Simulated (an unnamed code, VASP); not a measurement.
## One calculation of MoPd, two programs

```xyz
2
Lattice="2.7939 0.0000 0.0000 -1.3969 2.4196 0.0000 0.0000 0.0000 4.5664" Properties=species:S:1:pos:R:3 pbc="T T T"
Mo    1.3980    0.7960    2.3960
Pd    0.0318    1.5798    0.0077
```

Alike in both runs: task single point; functional LDA; k mesh 8 × 8 × 4; occupations fermi-dirac, width 0.15 eV; no spin polarisation.

|  | VASP | unnamed code |
| --- | --- | --- |
| version | VASP 6.6.1 | unnamed code |
| potentials or method | VASP PAW LDA potentials, release 64 (Mo_sv, Pd), cutoff 520 eV | plane waves, PAW |
| valence electrons in the cell | 24 | 32 |

|  | VASP | unnamed code | unnamed code less VASP |
| --- | --- | --- | --- |
| pressure (GPa) | -12.9 | -13.5 | -0.65 |
| traceless stress, the component that is largest in VASP (GPa) | 2.97 | 2.88 | -0.090 |
| rms of the force components (eV/Å) | 0.414 | 0.406 | -0.0078 |

LDA's correlation is that of Perdew and Zunger in VASP and of Perdew and Wang (1992) in the unnamed code. Atom by atom the forces differ by 0.008 eV/Å (rms over components). VASP's potentials hold 24 valence electrons a cell and the unnamed code's 32, so a difference there can come from the potentials and not from the codes. The unnamed code's warnings: stress scf threshold loose.
